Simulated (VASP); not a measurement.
Runs of VASP 6.6.1 on CmSi. The structure is that of space group Fm-3m (No. 225), or close to it. The cells are those of the table. 

```csv
cell,k mesh,k mesh for the DOS,occupations for the DOS,gap on the mesh (eV),pressure (GPa),moment (μB)
"a = 4.093 Å, angles 60.0°, 2 atoms",10 × 10 × 10,-,-,none,(b),6.84
"a = 4.087 Å, angles 60.0°, 2 atoms",10 × 10 × 10,15 × 15 × 15,tetrahedron,-,-,6.83
"a = 4.032 Å, angles 60.0°, 2 atoms",10 × 10 × 10,-,-,none,2.3,6.83
"a = 4.274 Å, angles 60.0°, 2 atoms",6 × 6 × 6,-,-,none,-7.4,(a)
```

Alike in all rows: task single point; level PBEsol; potentials or basis VASP PAW PBE potentials, release 64 (Cm, Si); spin collinear; cutoff (eV) 520; smearing gaussian 0.05 eV.

Problem. Estimate the missing entries.

Solution. (a) 7.01; (b) -0.9.

Caveats: the magnetic or orbital state may not be the lowest; the PAW data sets were made with another functional, which shifts forces and pressure a little; spin-orbit coupling is left out, which moves the levels of the heavy elements; the cell stands under tension (at least some runs).

A k mesh can miss the band edges, and the runs leave out spin-orbit coupling on Cm.

A gap of «none» marks levels without a gap at the run's occupations.

Time and hardware: 4 timed runs behind this (inputs of 2 atoms) took 37 s to 3 min of wall time each, on one MPI rank of Intel Xeon 6975P-C (Granite Rapids). Launch command: `mpirun -np 1 vasp_std > vasp.out`. The hosts were shared with other jobs.
